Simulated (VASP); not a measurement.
# Li in VASP: single point with LDA

Aim: the single point of Li with LDA.

Program: VASP 6.6.1. These are calculated values, not measurements. Logs are shortened: lines on timing, memory, paths and dates and some standing lists are left out, and cuts for length are marked.

## 1. The cell of the first run

The cell holds a sublattice, 1 atom: a = 4.011 Å, b = 4.094 Å, c = 6.929 Å, α = 90.21°, β = 90.51°, γ = 90.19°.

## 2. Single point, LDA

The input, INCAR:

```
SYSTEM = Li
PREC = Accurate ; ENCUT = 650
EDIFF = 1E-6 ; ISMEAR = 0
SIGMA = 0.1 ; LREAL = .FALSE.
LASPH = .TRUE. ; NELM = 120
ALGO = Normal ; ISIF = 2
LWAVE = .FALSE. ; LCHARG = .FALSE.
GGA = CA ; NBANDS = 8
GGA_COMPAT = .FALSE.
```

The input, KPOINTS:

```
Automatic mesh
0
G
  6 6 4
  0 0 0
```

The input, POSCAR:

```
Li
1.0
    4.0114935885      0.0000000000      0.0000000000
   -0.0137320307      4.0939017768      0.0000000000
   -0.0613123017     -0.0261616591      6.9282111853
Li
1
Direct
    0.9014190000      0.0896750000      0.4991910000
```

Potentials or basis: VASP PAW LDA potentials, release 64 (Li_sv).

The run is started by

```console
cat potpaw_LDA.64/Li_sv/POTCAR > POTCAR
mpirun -np 1 vasp_std > vasp.out
```

OUTCAR:

```text
SYSTEM = Li
   PREC = Accurate
   ENCUT = 650
   EDIFF = 1E-6
   ISMEAR = 0
   LREAL = .FALSE.
   LASPH = .TRUE.
   NELM = 120
   ISIF = 2
   GGA = CA

 ion  position               nearest neighbor table
   1  0.901  0.090  0.499-

  LATTYP: Found a triclinic cell.
 ALAT       =     7.9752571657
 B/A-ratio  =     0.5029923807
 C/A-ratio  =     0.5133282504
 COS(alpha) =     0.0033542459
 COS(beta)  =     0.0049417079
 COS(gamma) =     0.4953045657

  Lattice vectors:

 A1 = (  -3.9501812868,   0.0261616591,  -6.9282111853)
 A2 = (  -4.0114935885,   0.0000000000,   0.0000000000)
 A3 = (  -0.0137320307,   4.0939017768,   0.0000000000)

Analysis of symmetry for initial positions (statically):
=====================================================================
 Subroutine PRICEL returns:
 Original cell was already a primitive cell.

 Routine SETGRP: Setting up the symmetry group for a
 triclinic supercell.

 Subroutine GETGRP returns: Found  2 space group operations
 (whereof  1 operations were pure point group operations)
 out of a pool of  2 trial point group operations.

The static configuration has the point symmetry C_1 .
 The point group associated with its full space group is S_2 .

Analysis of symmetry for dynamics (positions and initial velocities):
=====================================================================
 Subroutine PRICEL returns:
 Original cell was already a primitive cell.

 Routine SETGRP: Setting up the symmetry group for a
 triclinic supercell.

 Subroutine GETGRP returns: Found  2 space group operations
 (whereof  1 operations were pure point group operations)
 out of a pool of  2 trial point group operations.

The dynamic configuration has the point symmetry C_1 .
 The point group associated with its full space group is S_2 .

 Subroutine INISYM returns: Found  2 space group operations
 (whereof  1 operations are pure point group operations),
 and found     1 'primitive' translations

----------------------------------------------------------------------------------------

                                     Primitive cell

  volume of cell :     113.7797

  direct lattice vectors                    reciprocal lattice vectors
     4.011493588  0.000000000  0.000000000     0.249283709  0.000836164  0.002209233
    -0.013732031  4.093901777  0.000000000     0.000000000  0.244265753  0.000922373
    -0.061312302 -0.026161659  6.928211185     0.000000000  0.000000000  0.144337402

  length of vectors
     4.011493588  4.093924807  6.928531869     0.249294900  0.244267494  0.144337402

  position of ions in fractional coordinates (direct lattice)
     0.901419000  0.089675000  0.499191000

  ion indices of the primitive-cell ions
   primitive index   ion index
                 1           1

----------------------------------------------------------------------------------------

 KPOINTS: Automatic mesh

Automatic generation of k-mesh.
 Grid dimensions read from file:
 generate k-points for:    6    6    4

 Generating k-lattice:

  Cartesian coordinates                     Fractional coordinates (reciprocal lattice)
     0.041547285  0.000139361  0.000368206     0.166666667  0.000000000  0.000000000
     0.000000000  0.040710959  0.000153729     0.000000000  0.166666667  0.000000000
     0.000000000  0.000000000  0.036084350     0.000000000  0.000000000  0.250000000

  Length of vectors
     0.041549150  0.040711249  0.036084350

  Shift w.r.t. Gamma in fractional coordinates (k-lattice)
     0.000000000  0.000000000  0.000000000

 Subroutine IBZKPT returns following result:
 ===========================================

 Found     76 irreducible k-points:

 Following reciprocal coordinates:
            Coordinates               Weight
  0.000000  0.000000  0.000000      1.000000
  0.166667  0.000000  0.000000      2.000000
  0.333333  0.000000  0.000000      2.000000
  0.500000  0.000000  0.000000      1.000000
  0.000000  0.166667  0.000000      2.000000
  0.166667  0.166667  0.000000      2.000000
[... 16 lines left out ...]
  0.333333  0.000000  0.250000      2.000000
  0.500000  0.000000  0.250000      2.000000
 [... further k-points ...]
   k-points           NKPTS =     76   k-points in BZ     NKDIM =     76   number of bands    NBANDS=      8
   number of dos      NEDOS =    301   number of ions     NIONS =      1
   total plane-waves  NPLWV =  77760
   dimension x,y,z NGX =    36 NGY =   36 NGZ =   60
   dimension x,y,z NGXF=    72 NGYF=   72 NGZF=  120
   ions per type =               1
   NGX,Y,Z   is equivalent  to a cutoff of  14.92, 14.62, 14.40 a.u.
   NGXF,Y,Z  is equivalent  to a cutoff of  29.84, 29.24, 28.79 a.u.
 SYSTEM =  Li
   PREC   = accura    normal or accurate (medium, high low for compatibility)
   ISTART =      0    job   : 0-new  1-cont  2-samecut
   ICHARG =      2    charge: 1-file 2-atom 10-const
   ISPIN  =      1    spin polarized calculation?
   LNONCOLLINEAR =      F non collinear calculations
   LSORBIT =      F    spin-orbit coupling
   LASPH  =      T    aspherical Exc in radial PAW
   ENCUT  =  650.0 eV  47.77 Ry    6.91 a.u.   8.34  8.51 14.40*2*pi/ulx,y,z
   NELM   =    120;   NELMIN=  2; NELMDL= -5     # of ELM steps
   EDIFF  = 0.1E-05   stopping-criterion for ELM
   LREAL  =      F    real-space projection
   EDIFFG = 0.1E-04   stopping-criterion for IOM
   NSW    =      0    number of steps for IOM
   IBRION =     -1    ionic relax: 0-MD 1-quasi-New 2-CG
   NFREE  =      0    steps in history (QN), initial steepest desc. (CG)
   ISIF   =      2    stress and relaxation
   ISYM   =      2    0-nonsym 1-usesym 2-fastsym
   POTIM  = 0.5000    time-step for ionic-motion
   TEBEG  =    0.0;   TEEND  =   0.0 temperature during run
   PSTRESS=    0.0 pullay stress
   NELECT =       3.0000    total number of electrons
   NUPDOWN=      -1.0000    fix difference up-down
   EMIN   =  10.00;   EMAX   =-10.00  energy-range for DOS
   EFERMI =   0.00;   METHOD = LEGACY
   ISMEAR =     0;   SIGMA  =   0.10  broadening in eV -4-tet -1-fermi 0-gaus
   EFERMI_NEDOS =   21; number of points for ismear=-14 and -15
   IALGO  =     38    algorithm
   IMIX   =      4    mixing-type and parameters
     AMIX     =   0.40;   BMIX     =  1.00
     AMIX_MAG =   1.60;   BMIX_MAG =  1.00
  volume/ion in A,a.u.               =     113.78       767.82
  Fermi-wavevector in a.u.,A,eV,Ry     =   0.487260  0.920787  3.230321  0.237422
  Thomas-Fermi vector in A             =   1.488449
   LORBIT       =      0    0 simple, 1 ext, 2 COOP (PROOUT), +10 PAW based schemes
   GGA     = CA    functional components
   LHFCALC =     F    Hartree Fock is set to
   AEXX    =    0.0000 exact exchange contribution
   IVDW    =     0    specifies the selected vdW correction
   LEPSILON=     F    determine dielectric tensor
   LRPA    =     F    only Hartree local field effects (RPA)
 non-spin polarized calculation
 Gauss-broadening in eV      SIGMA  =   0.10
  energy-cutoff  :      650.00
  volume of cell :      113.78
 maximum number of plane-waves:      4303
 NGX is ok and might be reduce to    36

 number of electron       3.0000000 magnetization

 Free energy of the ion-electron system (eV)
  ---------------------------------------------------
  ext. energy  EPLUGINS =         0.00000000
  ---------------------------------------------------
  free energy    TOTEN  =        -0.97914788 eV

  energy without entropy =       -0.97025362  energy(sigma->0) =       -0.97470075

 E-fermi :  -2.2358     XC(G=0):  -3.6129

 val. band max:       -2.2519293998   @ k =   0.3333   0.1667   0.2500
 cond. band min:      -2.1919007813   @ k =  -0.1667   0.3333   0.5000
 fundamental gap:      0.0600286186
 Fermi energy:        -2.2357958838

 k-point     1 :       0.0000    0.0000    0.0000
  band No.  band energies     occupation
      1     -49.9213      2.00000
      2      -3.4472      2.00000
      3      -0.5277      0.00000
      4       0.8282      0.00000
      5       3.2960      0.00000
      6       3.5677      0.00000
      7       5.3213      0.00000
      8       6.3968      0.00000

 k-point     2 :       0.1667    0.0000    0.0000
  band No.  band energies     occupation
      1     -49.9213      2.00000
      2      -3.2215      2.00000
      3      -0.2884      0.00000
      4       1.0447      0.00000
      5       2.0753      0.00000
      6       3.4835      0.00000
      7       5.8556      0.00000
      8       5.9102      0.00000

 k-point     3 :       0.3333    0.0000    0.0000
  band No.  band energies     occupation
      1     -49.9212      2.00000
      2      -2.5488      1.99999
      3       0.1157      0.00000
      4       0.3936      0.00000
      5       1.8355      0.00000
      6       3.8432      0.00000
      7       3.9588      0.00000
      8       4.6506      0.00000

 k-point     4 :       0.5000    0.0000    0.0000
  band No.  band energies     occupation
      1     -49.9212      2.00000
      2      -1.5744      0.00000
      3      -1.2702      0.00000
      4       1.0643      0.00000
      5       2.6874      0.00000
      6       2.9279      0.00000
      7       3.1159      0.00000
      8       4.2899      0.00000

 k-point     5 :       0.0000    0.1667    0.0000
  band No.  band energies     occupation
      1     -49.9213      2.00000
      2      -3.2296      2.00000
      3      -0.3000      0.00000
      4       1.0350      0.00000
      5       1.8686      0.00000
      6       3.7388      0.00000
      7       5.6735      0.00000
      8       6.1385      0.00000

 k-point     6 :       0.1667    0.1667    0.0000
  band No.  band energies     occupation
      1     -49.9212      2.00000
      2      -3.0030      2.00000
      3      -0.0603      0.00000
      4       1.2685      0.00000
      5       1.7779      0.00000
      6       2.6421      0.00000
      7       5.6521      0.00000
      8       6.4236      0.00000

 k-point     7 :       0.3333    0.1667    0.0000
  band No.  band energies     occupation
      1     -49.9211      2.00000
      2      -2.3311      1.82223
      3       0.2758      0.00000
      4       0.6184      0.00000
      5       2.0111      0.00000
      6       2.8235      0.00000
      7       4.0595      0.00000
      8       4.9511      0.00000

 k-point     8 :       0.5000    0.1667    0.0000
  band No.  band energies     occupation
      1     -49.9211      2.00000
      2      -1.3508      0.00000
      3      -1.0900      0.00000
      4       1.2757      0.00000
      5       2.9221      0.00000
      6       2.9951      0.00000
      7       3.1290      0.00000
      8       3.7545      0.00000

 k-point     9 :      -0.3333    0.1667   -0.0000
  band No.  band energies     occupation
      1     -49.9211      2.00000
      2      -2.3372      1.84842
      3       0.2868      0.00000
      4       0.6135      0.00000
      5       2.0054      0.00000
      6       2.8466      0.00000
      7       4.0698      0.00000
      8       4.9594      0.00000

 k-point    10 :      -0.1667    0.1667   -0.0000
  band No.  band energies     occupation
      1     -49.9213      2.00000
      2      -3.0061      2.00000
      3      -0.0630      0.00000
      4       1.2655      0.00000
      5       1.7878      0.00000
      6       2.6584      0.00000
      7       5.6650      0.00000
      8       6.4131      0.00000
[... 78 lines left out ...]
 k-point    18 :       0.1667    0.5000    0.0000
  band No.  band energies     occupation
      1     -49.9211      2.00000
      2      -1.3601      0.00000
      3      -1.2143      0.00000
      4       1.1870      0.00000
      5       2.8835      0.00000
      6       2.9526      0.00000
      7       3.0849      0.00000
      8       3.7831      0.00000

 k-point    19 :       0.3333    0.5000    0.0000
  band No.  band energies     occupation
      1     -49.9210      2.00000
      2      -0.6959      0.00000
      3      -0.6769      0.00000
      4       1.8018      0.00000
      5       1.8366      0.00000
      6       2.7763      0.00000
      7       3.6475      0.00000
      8       4.0653      0.00000

 k-point    20 :       0.5000    0.5000    0.0000
  band No.  band energies     occupation
      1     -49.9210      2.00000
      2      -0.1549      0.00000
      3      -0.0517      0.00000
      4       0.9919      0.00000
      5       1.7115      0.00000
      6       2.3264      0.00000
      7       4.5869      0.00000
      8       4.6491      0.00000

 k-point    21 :       0.0000    0.0000    0.2500
  band No.  band energies     occupation
      1     -49.9213      2.00000
      2      -3.3609      2.00000
      3      -1.1371      0.00000
      4       1.8531      0.00000
      5       3.3161      0.00000
      6       3.5865      0.00000
      7       5.3839      0.00000
      8       5.7702      0.00000

 k-point    22 :       0.1667    0.0000    0.2500
  band No.  band energies     occupation
      1     -49.9212      2.00000
      2      -3.1357      2.00000
      3      -0.8989      0.00000
      4       1.9417      0.00000
      5       2.2380      0.00000
      6       3.5029      0.00000
      7       5.2462      0.00000
      8       6.0611      0.00000

 k-point    23 :       0.3333    0.0000    0.2500
  band No.  band energies     occupation
      1     -49.9212      2.00000
      2      -2.4683      1.99899
      3      -0.2017      0.00000
      4       0.2032      0.00000
      5       2.5881      0.00000
      6       3.4442      0.00000
      7       3.9744      0.00000
      8       5.6069      0.00000

 k-point    24 :       0.5000    0.0000    0.2500
  band No.  band energies     occupation
      1     -49.9212      2.00000
      2      -1.5197      0.00000
      3      -1.1832      0.00000
      4       0.6466      0.00000
      5       1.6967      0.00000
      6       3.8789      0.00000
      7       4.3009      0.00000
      8       4.4246      0.00000

 [... further k-points ...]
[... 5 lines left out ...]
  --------------------------------------------------------------------------------------
  -------------------------------------------------------------------------------------
  Total       -0.9780251     -0.9945586     -0.1239099     -0.0032659     -0.0000359     -0.0001531
  in kB      -13.7719660    -14.0047812     -1.7448256     -0.0459883     -0.0005053     -0.0021559
  external PRESSURE =      -9.8405243 kB  Pullay stress =       0.0000000 kB

 VOLUME and BASIS-vectors are now :
 -----------------------------------------------------------------------------
  energy-cutoff  :      650.00
  volume of cell :      113.78
      direct lattice vectors                 reciprocal lattice vectors
     4.011493588  0.000000000  0.000000000     0.249283709  0.000836164  0.002209233
    -0.013732031  4.093901777  0.000000000     0.000000000  0.244265753  0.000922373
    -0.061312302 -0.026161659  6.928211185     0.000000000  0.000000000  0.144337402

 POSITION                                       TOTAL-FORCE (eV/Angst)
 -----------------------------------------------------------------------------------
      3.58420      0.35406      3.45850         0.000000      0.000000      0.000000
 -----------------------------------------------------------------------------------
    total drift:                                0.000005     -0.000004     -0.000000

  FREE ENERGIE OF THE ION-ELECTRON SYSTEM (eV)
  ---------------------------------------------------
  free  energy   TOTEN  =        -0.9791478769 eV

  energy  without entropy=       -0.9702536225  energy(sigma->0) =       -0.97470075
```

Wall time 52 s (1 thread of Intel Xeon 8259CL, shared host); peak memory 0.24 GiB.

Results:

| Item | Value |
| --- | --- |
| Free energy | -0.9791 eV |
| Pressure | -1.0 GPa |
| Band gap on the k mesh | zero (an odd number of electrons rules out a gap without spin polarisation) |

Stress tensor (GPa, compression positive):
```
-1.38  0.00  0.00
 0.00 -1.40  0.00
 0.00  0.00 -0.17
```

The gap in the log of VASP goes by the Fermi energy; the results here count the filled bands.